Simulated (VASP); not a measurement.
Input of a VASP 6.6.1 run:

File POSCAR:

```
CuI
1.0
    0.0000000000      3.0120429050      3.0120429050
    3.0120429050      0.0000000000      3.0120429050
    3.0120429050      3.0120429050      0.0000000000
Cu I
1 1
Direct
    0.2500000000      0.2500000000      0.2500000000
    0.0000000000      0.0000000000      0.0000000000
```

Contents of INCAR.step1:

```
ALGO = Normal
EDIFF = 1E-5
ENCUT = 520
GGA = PE
ISIF = 2
ISMEAR = 0
LASPH = True
LCHARG = False
LREAL = False
LWAVE = True
NBANDS = 16
NELM = 100
PREC = Accurate
SIGMA = 0.01
```

Contents of INCAR.step2:

```
AEXX = 0.35
ALGO = Normal
EDIFF = 1E-6
ENCUT = 520
GGA = PE
HFSCREEN = 0.1
ISIF = 2
ISMEAR = 0
ISTART = 1
LASPH = True
LCHARG = False
LHFCALC = True
LREAL = False
LWAVE = False
NBANDS = 16
NELM = 100
PREC = Accurate
PRECFOCK = Normal
SIGMA = 0.01
```

File KPOINTS:

```
k-points
0
Gamma
  4 4 4
```

Potentials or basis: VASP PAW PBE potentials, release 64 (Cu, I).

Run with:

```sh
$ cat potpaw_PBE.64/Cu/POTCAR potpaw_PBE.64/I/POTCAR > POTCAR
$ cp INCAR.step1 INCAR
$ mpirun -np 1 vasp_std > vasp.out
$ cp INCAR.step2 INCAR
$ mpirun -np 1 vasp_std > vasp.out
```

Predict the pressure.

1.3 GPa.

What does it give for the band gap on the k mesh?

3.70 eV.

Caveat: the k points lie up to 0.45 Å⁻¹ apart; the PAW data sets were made with another functional, which shifts forces and pressure a little; spin-orbit coupling is left out, which moves the levels of the heavy elements.

The VASP run behind this (2 atoms in its input) took 7.7 min on one MPI rank of Intel Xeon Platinum 8259CL (Skylake/Cascade Lake). The host was shared with other jobs.
